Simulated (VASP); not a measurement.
# Ti3Si2 (P6_3/m) in VASP: single point with PBE

Aim: the single point of Ti3Si2 with PBE.

Program: VASP 6.6.1. These are calculated values, not measurements. Logs are shortened: lines on timing, memory, paths and dates and some standing lists are left out, and cuts for length are marked.

## (1) The cell of the first run

It takes space group P6_3/m (No. 176, hexagonal). Conventional cell: a = 6.500 Å, b = 6.500 Å, c = 4.468 Å, α = 90.00°, β = 90.00°, γ = 120.00°. Within 3.4 Å of Ti (site symmetry m) lie 5 Si at 2.60 to 2.76 Å and 8 Ti at 2.81 to 3.24 Å. Si (site symmetry -6) has 9 Ti at 2.64 to 2.76 Å within 3.5 Å. Within 3.0 Å of Si (site symmetry -3) lie 2 Si at 2.23 Å and 6 Ti at 2.60 Å.

## (2) Single point, PBE

Contents of POSCAR:

```
Ti3Si2
1.0
    6.5002937788      0.0000000000      0.0000000000
   -3.2501468894      5.6294195445      0.0000000000
    0.0000000000      0.0000000000      4.4675765504
Ti Si
6 4
Direct
    0.8972359688      0.5990761332      0.7500000000
    0.1027640312      0.4009238668      0.2500000000
    0.7018401643      0.1027640312      0.7500000000
    0.2981598357      0.8972359688      0.2500000000
    0.4009238668      0.2981598357      0.7500000000
    0.5990761332      0.7018401643      0.2500000000
    0.3333333333      0.6666666667      0.7500000000
    0.6666666667      0.3333333333      0.2500000000
    0.0000000000      0.0000000000      0.0000000000
    0.0000000000      0.0000000000      0.5000000000
```

Contents of INCAR.step1:

```
PREC = Accurate
ENCUT = 400
EDIFF = 1E-6
ISMEAR = 0
SIGMA = 0.1
LREAL = False
LASPH = True
NELM = 300
ALGO = Normal
ISIF = 2
LWAVE = False
LCHARG = True
LMAXMIX = 4
GGA = PE
NBANDS = 55
GGA_COMPAT = False
NEDOS = 2001
LORBIT = 11
AMIX = 0.1
BMIX = 1E-4
AMIX_MAG = 0.4
BMIX_MAG = 1E-4
KPAR = 4
```

Contents of KPOINTS.step1:

```
Automatic mesh
0
Gamma
  6 6 8
```

Contents of INCAR.step2:

```
PREC = Accurate
ENCUT = 400
EDIFF = 1E-6
ISMEAR = -5
SIGMA = 0.1
LREAL = False
LASPH = True
NELM = 120
ALGO = Normal
ISIF = 2
LWAVE = False
LCHARG = False
LMAXMIX = 4
GGA = PE
LORBIT = 11
NEDOS = 2001
ICHARG = 11
GGA_COMPAT = False
KPAR = 4
```

Contents of KPOINTS.step2:

```
Automatic mesh
0
Gamma
  9 9 12
```

Potentials or basis: VASP PAW PBE potentials, release 64 (Ti_sv, Si).

On the command line:

```
$ cat potpaw_PBE.64/Ti_sv/POTCAR potpaw_PBE.64/Si/POTCAR > POTCAR
$ cp INCAR.step1 INCAR
$ cp KPOINTS.step1 KPOINTS
$ mpirun -np 4 vasp_std > vasp.out
$ cp INCAR.step2 INCAR
$ cp KPOINTS.step2 KPOINTS
$ mpirun -np 4 vasp_std > vasp.out
```

OUTCAR:

```text
PREC = Accurate
   ENCUT = 400
   EDIFF = 1E-6
   ISMEAR = -5
   LREAL = False
   LASPH = True
   NELM = 120
   ISIF = 2
   GGA = PE
   LORBIT = 11
   ICHARG = 11

 ion  position               nearest neighbor table
   1  0.897  0.599  0.750-   9 2.60  10 2.60   7 2.64   8 2.76   8 2.76   3 2.81   5 2.81
   2  0.103  0.401  0.250-   9 2.60  10 2.60   8 2.64   7 2.76   7 2.76   4 2.81   6 2.81
   3  0.702  0.103  0.750-   9 2.60  10 2.60   7 2.64   8 2.76   8 2.76   1 2.81   5 2.81
   4  0.298  0.897  0.250-   9 2.60  10 2.60   8 2.64   7 2.76   7 2.76   2 2.81   6 2.81
   5  0.401  0.298  0.750-   9 2.60  10 2.60   7 2.64   8 2.76   8 2.76   1 2.81   3 2.81
   6  0.599  0.702  0.250-   9 2.60  10 2.60   8 2.64   7 2.76   7 2.76   2 2.81   4 2.81
   7  0.333  0.667  0.750-   3 2.64   5 2.64   1 2.64   4 2.76   4 2.76   2 2.76   2 2.76   6 2.76
                             6 2.76
   8  0.667  0.333  0.250-   4 2.64   6 2.64   2 2.64   3 2.76   3 2.76   1 2.76   1 2.76   5 2.76
                             5 2.76
   9  0.000  0.000  0.000-  10 2.23  10 2.23   1 2.60   2 2.60   5 2.60   6 2.60   3 2.60   4 2.60

  10  0.000  0.000  0.500-   9 2.23   9 2.23   1 2.60   2 2.60   5 2.60   6 2.60   3 2.60   4 2.60

  LATTYP: Found a hexagonal cell.
 ALAT       =     6.5002937788
 C/A-ratio  =     0.6872884061

  Lattice vectors:

 A1 = (   6.5002937788,   0.0000000000,   0.0000000000)
 A2 = (  -3.2501468894,   5.6294195445,   0.0000000000)
 A3 = (   0.0000000000,   0.0000000000,   4.4675765504)

Analysis of symmetry for initial positions (statically):
=====================================================================
 Subroutine PRICEL returns:
 Original cell was already a primitive cell.

 Routine SETGRP: Setting up the symmetry group for a
 hexagonal supercell.

 Subroutine GETGRP returns: Found 12 space group operations
 (whereof  6 operations were pure point group operations)
 out of a pool of 24 trial point group operations.

The static configuration has the point symmetry S_6 .
 The point group associated with its full space group is C_6h.

Analysis of symmetry for dynamics (positions and initial velocities):
=====================================================================
 Subroutine PRICEL returns:
 Original cell was already a primitive cell.

[... 144 lines left out ...]
   IMIX   =      4    mixing-type and parameters
     AMIX     =   0.40;   BMIX     =  1.00
     AMIX_MAG =   1.60;   BMIX_MAG =  1.00
  volume/ion in A,a.u.               =      16.35       110.32
  Fermi-wavevector in a.u.,A,eV,Ry     =   1.331720  2.516585 24.129628  1.773478
  Thomas-Fermi vector in A             =   2.460709
   LORBIT       =     11    0 simple, 1 ext, 2 COOP (PROOUT), +10 PAW based schemes
   GGA     = PE    functional components
   LHFCALC =     F    Hartree Fock is set to
   AEXX    =    0.0000 exact exchange contribution
   IVDW    =     0    specifies the selected vdW correction
   LEPSILON=     F    determine dielectric tensor
   LRPA    =     F    only Hartree local field effects (RPA)
 non-spin polarized calculation
 Fermi weights with tetrahedron method with Bloechl corrections
  energy-cutoff  :      400.00
  volume of cell :      163.48
 maximum number of plane-waves:      3018

 number of electron      87.9999998 magnetization

 Free energy of the ion-electron system (eV)
  ---------------------------------------------------
  ext. energy  EPLUGINS =         0.00000000
  ---------------------------------------------------
  free energy    TOTEN  =       -72.49685955 eV

  energy without entropy =      -72.49685955  energy(sigma->0) =      -72.49685955

 E-fermi :   8.3643     XC(G=0): -11.2759

 val. band max:        8.3753679336   @ k =  -0.2222   0.3333  -0.2500
 cond. band min:       8.3490655171   @ k =   0.0000   0.0000   0.0833
 fundamental gap:     -0.0263024164
 Fermi energy:         8.3642554225

 k-point     1 :       0.0000    0.0000    0.0000
  band No.  band energies     occupation
      1     -48.2734      2.00000
      2     -48.2380      2.00000
      3     -48.2122      2.00000
      4     -48.2122      2.00000
      5     -48.2096      2.00000
      6     -48.2096      2.00000
[... 1309 lines left out ...]
     51       9.9034      0.00000
     52      10.0211      0.00000

 [... further k-points ...]

------------------------ aborting loop because EDIFF is reached ----------------------------------------

  FORCE on cell =-STRESS in cart. coord.  units (eV):
  Direction    XX          YY          ZZ          XY          YZ          ZX
  --------------------------------------------------------------------------------------
  -------------------------------------------------------------------------------------
  Total       -0.4260531     -0.4260531     -0.1467057     -0.0000006     -0.0000000      0.0000000
  in kB       -4.1754733     -4.1754733     -1.4377689     -0.0000054     -0.0000000      0.0000000
  external PRESSURE =      -3.2629052 kB  Pullay stress =       0.0000000 kB

 VOLUME and BASIS-vectors are now :
 -----------------------------------------------------------------------------
  energy-cutoff  :      400.00
  volume of cell :      163.48
      direct lattice vectors                 reciprocal lattice vectors
     6.500293779  0.000000000  0.000000000     0.153839201  0.088819104  0.000000000
    -3.250146889  5.629419545  0.000000000     0.000000000  0.177638208  0.000000000
     0.000000000  0.000000000  4.467576550     0.000000000  0.000000000  0.223835001

 POSITION                                       TOTAL-FORCE (eV/Angst)
 -----------------------------------------------------------------------------------
      3.88521      3.37245      3.35068        -0.009406     -0.015871     -0.000000
     -0.63507      2.25697      1.11689         0.009406      0.015871      0.000000
      4.22817      0.57850      3.35068        -0.009041      0.016081     -0.000000
     -0.97802      5.05092      1.11689         0.009041     -0.016081      0.000000
      1.63706      1.67847      3.35068         0.018447     -0.000210     -0.000000
      1.61309      3.95095      1.11689        -0.018447      0.000210      0.000000
     -0.00000      3.75295      3.35068        -0.000000     -0.000000     -0.000000
      3.25015      1.87647      1.11689        -0.000000     -0.000000     -0.000000
      0.00000      0.00000      0.00000        -0.000000     -0.000000     -0.000000
      0.00000      0.00000      2.23379        -0.000000     -0.000000     -0.000000
 -----------------------------------------------------------------------------------
    total drift:                               -0.000000     -0.000000     -0.000000

  FREE ENERGIE OF THE ION-ELECTRON SYSTEM (eV)
  ---------------------------------------------------
  free  energy   TOTEN  =       -72.4968595509 eV

  energy  without entropy=      -72.4968595509  energy(sigma->0) =      -72.49685955

 total charge

# of ion       s       p       d       tot
------------------------------------------
    1        2.189   6.125   1.920  10.233
    2        2.189   6.125   1.920  10.233
    3        2.189   6.125   1.920  10.233
    4        2.189   6.125   1.920  10.233
    5        2.189   6.125   1.920  10.233
    6        2.189   6.125   1.920  10.233
    7        0.751   0.910   0.000   1.661
    8        0.751   0.910   0.000   1.661
    9        0.780   1.042   0.000   1.822
   10        0.780   1.042   0.000   1.822
--------------------------------------------------
tot         16.193  40.655  11.519  68.367
```

Run time: 4.3 min. Hardware: 4 MPI ranks of Intel Xeon Platinum 8259CL at 2.50GHz (Skylake/Cascade Lake), shared host; peak memory 0.51 GiB.

Results:

```yaml
Valence_electrons_inside_the_program's_atomic_spheres: Ti 10.23; Si 1.66, 1.82 (each value once)
```
